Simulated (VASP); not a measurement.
A run of VASP 6.6.1 is set up as follows.

Contents of INCAR:

```
SYSTEM = Se
PREC = Accurate
ENCUT = 500
EDIFF = 1E-6
ISMEAR = 1
SIGMA = 0.1
LREAL = .FALSE.
LASPH = .TRUE.
NELM = 120
ALGO = Normal
ISIF = 2
LWAVE = .FALSE.
LCHARG = .TRUE.
GGA = PE
LELF = .TRUE.
LVHAR = .TRUE.
NBANDS = 104
GGA_COMPAT = .FALSE.
```

The input KPOINTS:

```
regular mesh
0
G
  1 1 1
  0 0 0
```

File POSCAR:

```
Se
1.0
    9.4682210000      0.0000000000      0.0000000000
    0.0000000000      9.8469500000      0.0000000000
    0.0000000000      0.0000000000      9.1841750000
Se
28
Direct
    0.6250990000      0.4859570000      0.1412320000
    0.9982760000      0.2633690000      0.1967670000
    0.2974080000      0.5843960000      0.0392330000
    0.7094610000      0.5122010000      0.8868480000
    0.8652570000      0.7977910000      0.4536530000
    0.8364350000      0.1108850000      0.1720490000
    0.4055160000      0.7014170000      0.5695430000
    0.6432330000      0.0931490000      0.3630100000
    0.6070320000      0.5754760000      0.5137790000
    0.5400710000      0.7874550000      0.1900250000
    0.9557710000      0.8335960000      0.6953410000
    0.2242310000      0.6288420000      0.4026360000
    0.2272450000      0.3938290000      0.6756050000
    0.0731030000      0.6493430000      0.9935680000
    0.7518230000      0.0901080000      0.5965700000
    0.5745100000      0.2094370000      0.7265960000
    0.4558910000      0.1417940000      0.9371160000
    0.1807980000      0.9903980000      0.3939120000
    0.1191570000      0.1932520000      0.7093110000
    0.4992840000      0.4393770000      0.3424550000
    0.3510690000      0.8192420000      0.0379660000
    0.0397000000      0.5221310000      0.5354400000
    0.9406060000      0.4471430000      0.9262370000
    0.2228090000      0.0675390000      0.8921730000
    0.0283180000      0.8533180000      0.2559340000
    0.7299890000      0.8433360000      0.0449250000
    0.7066150000      0.8335360000      0.7814040000
    0.2308160000      0.2180160000      0.2994910000
```

Potentials or basis: VASP PAW PBE potentials, release 64 (Se).

The run is started by

```sh
$ cat potpaw_PBE.64/Se/POTCAR > POTCAR
$ mpirun -np 1 vasp_gam > vasp.out
```

Problem. What does it give for the largest force?

Solution. 2.611 eV/Å.

Problem. Estimate the pressure.

Solution. 4.0 GPa.

Stress tensor (GPa, compression positive):
```
 3.38  0.18 -0.58
 0.18  4.96 -0.15
-0.58 -0.15  3.57
```

Caveat: the k points lie up to 0.68 Å⁻¹ apart; forces of over 1 eV/Å act on the atoms, so gaps and moduli don't describe the material at rest.

Run time: the PBE single point behind this (28 atoms in its input) needed 4.7 min of wall time on one MPI rank of Intel Xeon 8481C. The host was shared, so the time is rough.
